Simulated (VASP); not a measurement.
Input of a VASP 6.6.1 run:

File POSCAR:

```
ZnO
1.0
    0.0000000000      2.1337703972      2.1337703972
    2.1337703972      0.0000000000      2.1337703972
    2.1337703972      2.1337703972      0.0000000000
Zn O
1 1
Direct
    0.0000000000      0.0000000000      0.0000000000
    0.5000000000      0.5000000000      0.5000000000
```

File INCAR.step1:

```
SYSTEM = ZnO
ALGO = Normal
EDIFF = 1E-5
ENCUT = 520
GGA = PE
ISIF = 2
ISMEAR = 0
KPAR = 2
LASPH = .TRUE.
LREAL = .FALSE.
LWAVE = .TRUE.
NBANDS = 16
NELM = 60
PREC = Accurate
SIGMA = 0.01
```

File INCAR.step2:

```
SYSTEM = ZnO
AEXX = 0.25
ALGO = Normal
EDIFF = 1E-6
ENCUT = 520
ISIF = 2
ISMEAR = 0
ISTART = 1
KPAR = 2
LASPH = .TRUE.
LCHARG = .TRUE.
LHFCALC = .TRUE.
LMIXTAU = .TRUE.
LREAL = .FALSE.
LVHAR = .TRUE.
LWAVE = .FALSE.
METAGGA = R2SCAN
NBANDS = 16
NELM = 60
PREC = Accurate
PRECFOCK = Normal
SIGMA = 0.01
```

KPOINTS

```
k-points
0
G
  8 8 8
  0 0 0
```

Potentials or basis: VASP PAW PBE potentials, release 64 (Zn, O).

Launch:

```console
$ cat potpaw_PBE.64/Zn/POTCAR potpaw_PBE.64/O/POTCAR > POTCAR
$ cp INCAR.step1 INCAR
$ mpirun -np 2 vasp_std > vasp.out
$ cp INCAR.step2 INCAR
$ mpirun -np 2 vasp_std > vasp.out
```

Estimate the band gap on the k mesh.

3.87 eV (least direct gap 5.11 eV).

Predict the pressure.

-2.4 GPa.

Caveat: the structure was generated, so it needn't be the stable form of ZnO; the PAW data sets were made with another functional, which shifts forces and pressure a little. A k mesh can miss the band edges.

The r2SCAN0 single point behind this (2 atoms in its input) took 22 min of wall time on 2 MPI ranks of AMD EPYC 9R45 (Zen 5). The host was shared with other jobs, which can slow a run.
